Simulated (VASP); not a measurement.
# LaO2 (P4_2/mnm) in VASP: single point with PBE

Aim: the single point of LaO2 with PBE.

Program: VASP 6.6.1. These are calculated values, not measurements. Logs are shortened: lines on timing, memory, paths and dates and some standing lists are left out, and cuts for length are marked.

## (1) The cell of the first run

It takes space group P4_2/mnm (No. 136, tetragonal). The conventional cell has a = 5.343 Å, b = 5.343 Å, c = 3.917 Å, α = 90.00°, β = 90.00°, γ = 90.00°. Within 3.1 Å of La (site symmetry mmm) lie 6 O at 2.36 to 2.42 Å. Within 3.1 Å of O (site symmetry m2m) lie 3 La at 2.36 to 2.42 Å and 1 O at 2.85 Å.

## (2) Single point, PBE

INCAR

```
SYSTEM = LaO2
  PREC = Accurate
  ENCUT = 600
  EDIFF = 1E-6
  ISMEAR = -1
  SIGMA = 0.1
  LREAL = .FALSE.
  LASPH = .TRUE.
  NELM = 200
  ALGO = Normal
  ISIF = 2
  LWAVE = .FALSE.
  LCHARG = .FALSE.
  GGA = PE
  NBANDS = 32
  GGA_COMPAT = .FALSE.
  LMAXMIX = 6
```

KPOINTS

```
Automatic mesh
0
G
  6 6 10
  0 0 0
```

POSCAR

```
LaO2
1.0
    5.3433636712      0.0000000000      0.0000000000
    0.0000000000      5.3433636712      0.0000000000
    0.0000000000      0.0000000000      3.9173514488
La O
2 4
Direct
    0.0000000000      0.0000000000      0.0000000000
    0.5000000000      0.5000000000      0.5000000000
    0.3116825185      0.3116825185      0.0000000000
    0.1883174815      0.8116825185      0.5000000000
    0.6883174815      0.6883174815      0.0000000000
    0.8116825185      0.1883174815      0.5000000000
```

Potentials or basis: VASP PAW PBE potentials, release 64 (La, O).

On the command line:

```bash
$ cat potpaw_PBE.64/La/POTCAR potpaw_PBE.64/O/POTCAR > POTCAR
$ mpirun -np 1 vasp_std > vasp.out
```

OUTCAR:

```text
SYSTEM = LaO2
   PREC = Accurate
   ENCUT = 600
   EDIFF = 1E-6
   ISMEAR = -1
   LREAL = .FALSE.
   LASPH = .TRUE.
   NELM = 200
   ISIF = 2
   GGA = PE

 ion  position               nearest neighbor table
   1  0.000  0.000  0.000-   3 2.36   5 2.36   4 2.42   6 2.42   4 2.42   6 2.42
   2  0.500  0.500  0.500-   4 2.36   6 2.36   5 2.42   3 2.42   3 2.42   5 2.42
   3  0.312  0.312  0.000-   1 2.36   2 2.42   2 2.42
   4  0.188  0.812  0.500-   2 2.36   1 2.42   1 2.42
   5  0.688  0.688  0.000-   1 2.36   2 2.42   2 2.42
   6  0.812  0.188  0.500-   2 2.36   1 2.42   1 2.42

  LATTYP: Found a simple tetragonal cell.
 ALAT       =     5.3433636712
 C/A-ratio  =     0.7331246177

  Lattice vectors:

 A1 = (   5.3433636712,   0.0000000000,   0.0000000000)
 A2 = (   0.0000000000,   5.3433636712,   0.0000000000)
 A3 = (   0.0000000000,   0.0000000000,   3.9173514488)

Analysis of symmetry for initial positions (statically):
=====================================================================
 Subroutine PRICEL returns:
 Original cell was already a primitive cell.

 Routine SETGRP: Setting up the symmetry group for a
 simple tetragonal supercell.

 Subroutine GETGRP returns: Found 16 space group operations
 (whereof  8 operations were pure point group operations)
 out of a pool of 16 trial point group operations.

The static configuration has the point symmetry D_2h.
 The point group associated with its full space group is D_4h.

Analysis of symmetry for dynamics (positions and initial velocities):
=====================================================================
 Subroutine PRICEL returns:
 Original cell was already a primitive cell.

 Routine SETGRP: Setting up the symmetry group for a
 simple tetragonal supercell.

 Subroutine GETGRP returns: Found 16 space group operations
 (whereof  8 operations were pure point group operations)
 out of a pool of 16 trial point group operations.

The dynamic configuration has the point symmetry D_2h.
 The point group associated with its full space group is D_4h.

 Subroutine INISYM returns: Found 16 space group operations
 (whereof  8 operations are pure point group operations),
 and found     1 'primitive' translations

----------------------------------------------------------------------------------------

                                     Primitive cell

  volume of cell :     111.8464

  direct lattice vectors                    reciprocal lattice vectors
[... 93 lines left out ...]
   ENCUT  =  600.0 eV  44.10 Ry    6.64 a.u.  10.67 10.67  7.82*2*pi/ulx,y,z
   NELM   =    200;   NELMIN=  2; NELMDL= -5     # of ELM steps
   EDIFF  = 0.1E-05   stopping-criterion for ELM
   LREAL  =      F    real-space projection
   EDIFFG = 0.1E-04   stopping-criterion for IOM
   NSW    =      0    number of steps for IOM
   IBRION =     -1    ionic relax: 0-MD 1-quasi-New 2-CG
   NFREE  =      0    steps in history (QN), initial steepest desc. (CG)
   ISIF   =      2    stress and relaxation
   ISYM   =      2    0-nonsym 1-usesym 2-fastsym
   POTIM  = 0.5000    time-step for ionic-motion
   TEBEG  =    0.0;   TEEND  =   0.0 temperature during run
   PSTRESS=    0.0 pullay stress
   NELECT =      46.0000    total number of electrons
   NUPDOWN=      -1.0000    fix difference up-down
   EMIN   =  10.00;   EMAX   =-10.00  energy-range for DOS
   EFERMI =   0.00;   METHOD = LEGACY
   ISMEAR =    -1;   SIGMA  =   0.10  broadening in eV -4-tet -1-fermi 0-gaus
   EFERMI_NEDOS =   21; number of points for ismear=-14 and -15
   IALGO  =     38    algorithm
   IMIX   =      4    mixing-type and parameters
     AMIX     =   0.40;   BMIX     =  1.00
     AMIX_MAG =   1.60;   BMIX_MAG =  1.00
  volume/ion in A,a.u.               =      18.64       125.80
  Fermi-wavevector in a.u.,A,eV,Ry     =   1.217456  2.300659 20.166559  1.482200
  Thomas-Fermi vector in A             =   2.352776
   LORBIT       =      0    0 simple, 1 ext, 2 COOP (PROOUT), +10 PAW based schemes
   GGA     = PE    functional components
   LHFCALC =     F    Hartree Fock is set to
   AEXX    =    0.0000 exact exchange contribution
   IVDW    =     0    specifies the selected vdW correction
   LEPSILON=     F    determine dielectric tensor
   LRPA    =     F    only Hartree local field effects (RPA)
 non-spin polarized calculation
  energy-cutoff  :      600.00
  volume of cell :      111.85
 maximum number of plane-waves:      3766
 NGX is ok and might be reduce to    48
   NGX = 21   NGY = 21   NGZ = 15

 number of electron      45.9999991 magnetization

 Free energy of the ion-electron system (eV)
  ---------------------------------------------------
  ext. energy  EPLUGINS =         0.00000000
  ---------------------------------------------------
  free energy    TOTEN  =       -44.59596175 eV

  energy without entropy =      -44.24237178  energy(sigma->0) =      -44.41916676

 E-fermi :   2.7306     XC(G=0):  -9.2817

 val. band max:        2.7267372612   @ k =   0.1667   0.0000   0.2000
 cond. band min:       2.7321447749   @ k =   0.1667   0.0000   0.2000
 fundamental gap:      0.0054075137
 Fermi energy:         2.7305840806

 k-point     1 :       0.0000    0.0000    0.0000
  band No.  band energies     occupation
      1     -26.5134      2.00000
      2     -26.3817      2.00000
      3     -13.8206      2.00000
      4     -13.8206      2.00000
      5     -12.8698      2.00000
      6     -12.6430      2.00000
[... 829 lines left out ...]
     31       8.6136      0.00000
     32       8.6177      0.00000

 [... further k-points ...]
[... 5 lines left out ...]
  --------------------------------------------------------------------------------------
  -------------------------------------------------------------------------------------
  Total       -0.1998442     -0.1998442     -0.1994093      0.0000000      0.0000000      0.0000000
  in kB       -2.8627289     -2.8627289     -2.8564983      0.0000000      0.0000000      0.0000000
  external PRESSURE =      -2.8606521 kB  Pullay stress =       0.0000000 kB

 VOLUME and BASIS-vectors are now :
 -----------------------------------------------------------------------------
  energy-cutoff  :      600.00
  volume of cell :      111.85
      direct lattice vectors                 reciprocal lattice vectors
     5.343363671  0.000000000  0.000000000     0.187148033  0.000000000  0.000000000
     0.000000000  5.343363671  0.000000000     0.000000000  0.187148033  0.000000000
     0.000000000  0.000000000  3.917351449     0.000000000  0.000000000  0.255274517

 POSITION                                       TOTAL-FORCE (eV/Angst)
 -----------------------------------------------------------------------------------
      0.00000      0.00000      0.00000         0.000000     -0.000000      0.000000
      2.67168      2.67168      1.95868         0.000000     -0.000000      0.000000
      1.66543      1.66543      0.00000         0.001109      0.001109      0.000000
      1.00625      4.33711      1.95868        -0.001109      0.001109      0.000000
      3.67793      3.67793      0.00000        -0.001109     -0.001109      0.000000
      4.33711      1.00625      1.95868         0.001109     -0.001109      0.000000
 -----------------------------------------------------------------------------------
    total drift:                               -0.000000     -0.000000      0.000000

  FREE ENERGIE OF THE ION-ELECTRON SYSTEM (eV)
  ---------------------------------------------------
  free  energy   TOTEN  =       -44.5959617514 eV

  energy  without entropy=      -44.2423717757  energy(sigma->0) =      -44.41916676
```

stdout:

```text
POSCAR found type information on POSCAR LaO
 POSCAR found :  2 types and       6 ions
 scaLAPACK will be used
 LDA part: xc-table for (Slater+PW92), standard interpolation
 POSCAR, INCAR and KPOINTS ok, starting setup
 FFT: planning ... GRIDC
 FFT: planning ... GRID_SOFT
 FFT: planning ... GRID
 WAVECAR not read
 entering main loop
```

It took 11 min on 1 thread of Oxide Virtual Turin-like, shared host; peak memory 0.38 GiB.

What came out:

| Property | Result |
| --- | --- |
| Free energy | -44.5960 eV |
| Pressure | -0.3 GPa |
| Band gap on the k mesh | zero (bands 23 and 24 overlap by 0.39 eV) |

Caveat: spin-orbit coupling is left out, which moves the levels of the heavy elements.
